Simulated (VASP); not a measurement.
A run of VASP 6.6.1:

Contents of INCAR:

```
PREC     = Accurate       # precision mode
ENCUT    = 500            # plane-wave cutoff, eV
EDIFF    = 1E-6           # SCF threshold, eV
ISMEAR   = 0              # smearing method
SIGMA    = 0.1            # smearing width, eV
LREAL    = F              # projectors in reciprocal space
LASPH    = T              # aspherical terms in the spheres
NELM     = 120            # most SCF steps
ALGO     = Normal         # electronic algorithm
ISIF     = 2              # what is computed and relaxed
LWAVE    = F              # write WAVECAR
LCHARG   = F              # write CHGCAR
GGA      = PE             # functional
NBANDS   = 13             # bands
GGA_COMPAT= F
```

File KPOINTS:

```
Automatic mesh
0
Gamma
  18 18 18
```

POSCAR

```
W
1.0
   -1.5918076821      1.5918076821      1.5918076821
    1.5918076821     -1.5918076821      1.5918076821
    1.5918076821      1.5918076821     -1.5918076821
W
1
Direct
    0.0000000000      0.0000000000      0.0000000000
```

Potentials or basis: VASP PAW PBE potentials, release 64 (W_sv).

Run with:

```bash
$ cat potpaw_PBE.64/W_sv/POTCAR > POTCAR
$ mpirun -np 1 vasp_std > vasp.out
```

Hardware: 1 thread of Intel Xeon 8481C, with other jobs on the host.

Estimate the wall time of this run.

It took 14 s on 1 thread of Intel Xeon 8481C, with other jobs on the host, peak memory 0.15 GiB. Counts: scf iterations 11, k points 195.
